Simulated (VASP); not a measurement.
Set up this calculation in VASP 6.6.1, as the native input.

```yaml
Task: single point
Functional: PBE
Potentials_or_basis: VASP PAW PBE potentials, release 64 (Fe)
Cutoff: 520 eV
k_mesh: 7 × 14 × 14
Occupations: fermi-dirac, width 0.1 eV
Spin: collinear spin, ferromagnetic start
Starting_moments: "[4.0, 4.0] μB"
Dipole_correction: no
Further_INCAR_settings: ALGO = Normal; EDIFF = 1e-06; NBANDS = 19; ISYM = 0
```

The structure of Fe lies in POSCAR:

```
Fe
1.0
    0.0000000000      3.5910000000      3.5910000000
    1.7955000000      0.0000000000      1.7955000000
    1.7955000000      1.7955000000      0.0000000000
Fe
2
Direct
    0.0000000000      0.0000000000      0.0000000000
    0.5000000000      0.0000000000      0.0000000000
```

This isn't the form of Fe at room conditions, which is bcc.

One way to write it, as run:

INCAR

```
SYSTEM = Fe
ALGO = Normal
EDIFF = 1E-6
ENCUT = 520
GGA = PE
ISIF = 2
ISMEAR = -1
ISPIN = 2
ISYM = 0
LASPH = .True.
LCHARG = .False.
LMAXMIX = 4
LORBIT = 11
LREAL = .False.
LWAVE = .False.
MAGMOM = 4 4
NBANDS = 19
NELM = 150
PREC = Accurate
SIGMA = 0.1
```

KPOINTS

```
k-points
0
Gamma
  7 14 14
  0 0 0
```

Potentials or basis: VASP PAW PBE potentials, release 64 (Fe).

Run with:

```sh
$ cat potpaw_PBE.64/Fe/POTCAR > POTCAR
$ mpirun -np 1 vasp_std > vasp.out
```

It gave:

```json
{
  "Pressure": "4.7 GPa",
  "Net moment": "4.88 μB per cell",
  "Site moments": "Fe +2.43 μB",
  "Valence electrons inside the program's atomic spheres": "Fe 7.23"
}
```

Caveat: the cell stands under pressure.

Run time: 6.9 min on 1 thread of Intel(R) Xeon(R) Platinum 8375C CPU @ 2.90GHz (Ice Lake), on a shared host, peak memory 0.5 GiB.
